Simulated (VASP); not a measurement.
SrHf2Al6O5 (an interface model): single point with PBEsol

The system is SrHf2Al6O5 (an interface model).

```
Hf O Sr Al
1.0
     4.10635    0.00000    0.00000
     0.00000    4.10635    0.00000
     0.00000    0.00000   22.06585
Hf O Sr Al
2 5 1 6
Cartesian
  2.0532 2.0532 6.0630
  2.0532 2.0532 10.0488
  0.0000 2.0532 6.0599
  2.0532 0.0000 6.0599
  2.0532 2.0532 7.9982
  0.0000 2.0532 10.0185
  2.0532 0.0000 10.0185
  0.0000 0.0000 7.8632
  2.0532 0.0000 12.1116
  0.0000 2.0532 12.1116
  0.0000 4.1063 14.1620
  2.0532 2.0532 14.1964
  2.0532 4.1063 16.1902
  0.0000 2.0532 16.1902
```

| Property | Result |
| --- | --- |
| Program | VASP 6.6.1 |
| Task | single point |
| Functional | PBEsol |
| Potentials or basis | VASP PAW PBE potentials, release 64 (Hf_pv, O, Sr_sv, Al) |
| Cutoff | 520 eV |
| k mesh | 5 × 5 × 1 |
| Occupations | methfessel-paxton, width 0.1 eV |
| Spin | no spin polarisation |

```json
{
 "Largest force": "0.108 eV/Å",
 "Band gap on the k mesh": "zero (bands 39 and 40 overlap by 1.08 eV)"
}
```

Forces in eV/Å, atoms in the order of the input:
```
Hf   0.000  0.000  0.093
Hf   0.000  0.000 -0.108
O    0.000  0.000 -0.030
O    0.000  0.000 -0.030
O    0.000  0.000  0.053
O    0.000  0.000 -0.037
O    0.000  0.000 -0.037
Sr   0.000  0.000  0.022
Al   0.000  0.000  0.031
Al   0.000  0.000  0.031
Al   0.000  0.000 -0.006
Al   0.000  0.000  0.038
Al   0.000  0.000 -0.011
Al   0.000  0.000 -0.011
```

Levels at points of the mesh, in eV from the Fermi level:
| k point | band 36 | band 37 | band 38 | band 39 | band 40 | band 41 | band 42 | band 43 |
| --- | --- | --- | --- | --- | --- | --- | --- | --- |
| (0.00, 0.00, 0.00) | -1.05 | -0.99 | -0.78 | -0.78 | -0.71 | 0.81 | 0.93 | 0.96 |

Wall time 9.3 min on 1 thread of Intel Xeon 8259CL (shared host), peak memory 0.51 GiB.

Caveat: the PAW data sets were made with another functional, which shifts forces and pressure a little; spin-orbit coupling is left out, which moves the levels of the heavy elements.
